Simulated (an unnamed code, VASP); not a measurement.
## Ni in VASP and in the unnamed code

```
Ni
1.0
     3.11341    0.00000    0.00000
    -1.55671    2.69629    0.00000
     0.00000    0.00000    5.13713
Ni
4
Direct
  0.33333 0.66667 0.43750
  0.66667 0.33333 0.93750
  0.66667 0.33333 0.56250
  0.33333 0.66667 0.06250
```

Alike in both runs: task relaxation of cell and atoms; functional PBEsol; k mesh 6 × 6 × 4; occupations gaussian, width 0.1 eV; collinear spin.

|  | VASP | unnamed code |
| --- | --- | --- |
| version | VASP 6.6.1 | unnamed code |
| potentials or method | VASP PAW PBE potentials, release 64 (Ni), cutoff 600 eV | scalar-relativistic, plane waves, PAW |
| valence electrons in the cell | 40 | 72 |

The unnamed code gave:

* gap on the k mesh at the Fermi level, each at its own relaxed structure (eV): none
* net moment per atom (μB): 0.62
* size of the moment on the site where the two differ most (μB): 0.64
* relaxed volume (Å³/atom): 14.45
* relaxed length of the cell vector where the two differ most in proportion (Å): 3.832

Task: What did VASP give for the same quantities?

Result: gap on the k mesh at the Fermi level, each at its own relaxed structure (eV): none; net moment per atom (μB): 0.61; size of the moment on the site where the two differ most (μB): 0.62; relaxed volume (Å³/atom): 14.40; relaxed length of the cell vector where the two differ most in proportion (Å): 3.825.

VASP's potentials were made for PBE, not for PBEsol. Site moments also hang on the region over which each program counts them. A gap of «none» marks a metal or a gap that the smearing closes. VASP's potentials hold 40 valence electrons a cell and the unnamed code's 72, so a difference there can come from the potentials and not from the codes. The unnamed code's warnings: cell relax basis refresh.

The k mesh is coarse, so the values compare programs but aren't converged. Noted on VASP's run: the volume moved by over 15 %.
